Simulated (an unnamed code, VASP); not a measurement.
# Two plane-wave programs on WS2

```xyz
9
Lattice="3.1815 0.0000 0.0000 -1.5907 2.7552 0.0000 0.0000 0.0000 28.6962" Properties=species:S:1:pos:R:3 pbc="T T T"
W     1.5907    0.9184   18.9313
W     0.0000    1.8368   25.4674
W     0.0000    1.8368   12.3962
S     1.5907    0.9184   27.0263
S     1.5907    0.9184   13.9558
S     0.0000    1.8368   20.4909
S     1.5907    0.9184   23.9078
S     1.5907    0.9184   10.8372
S     0.0000    1.8368   17.3718
```

Alike in both runs: functional r2SCAN; k mesh 12 × 12 × 1; occupations gaussian, width 0.02 eV; no spin polarisation.

The unnamed code relaxed the structure, and its values are those at the end. VASP's run is a single point on that final structure, the one shown.

|  | VASP | unnamed code |
| --- | --- | --- |
| version | VASP 6.6.1 | unnamed code |
| potentials or method | VASP PAW PBE potentials, release 64 (W_sv, S) | scalar-relativistic, plane waves, PAW |
| plane-wave cutoff (eV) | 520 | 500 |
| valence electrons in the cell | 78 | 78 |

|  | VASP | unnamed code | unnamed code less VASP |
| --- | --- | --- | --- |
| gap on the k mesh at the Fermi level (eV) | 1.50 | 1.48 | -0.019 |
| least direct gap on the mesh (eV) | 1.89 | 1.89 | -0.004 |
| rms of the force components (eV/Å) | 0.010 | 0.000 | -0.0101 |

VASP's potentials were made for PBE, not for r2SCAN. With one functional, cell and mesh, what is left measures potentials, basis and numerics. The unnamed code's warnings: xc potential rough in thin density.

Neither program's run includes spin-orbit coupling.

Cost of the runs:

- unnamed code: 289 s of wall time on 2 threads of an AMD EPYC (Zen 3), started by `dft run input.yaml --threads 2 --pin off --max-ram 5120MiB --backend cpu --events-out ev --progress --plain --runs-dir out`.

Each time is that of a single run on a shared host, so it is rough. The unnamed code's time covers its whole relaxation, of 5 steps. The unnamed code was a development build.
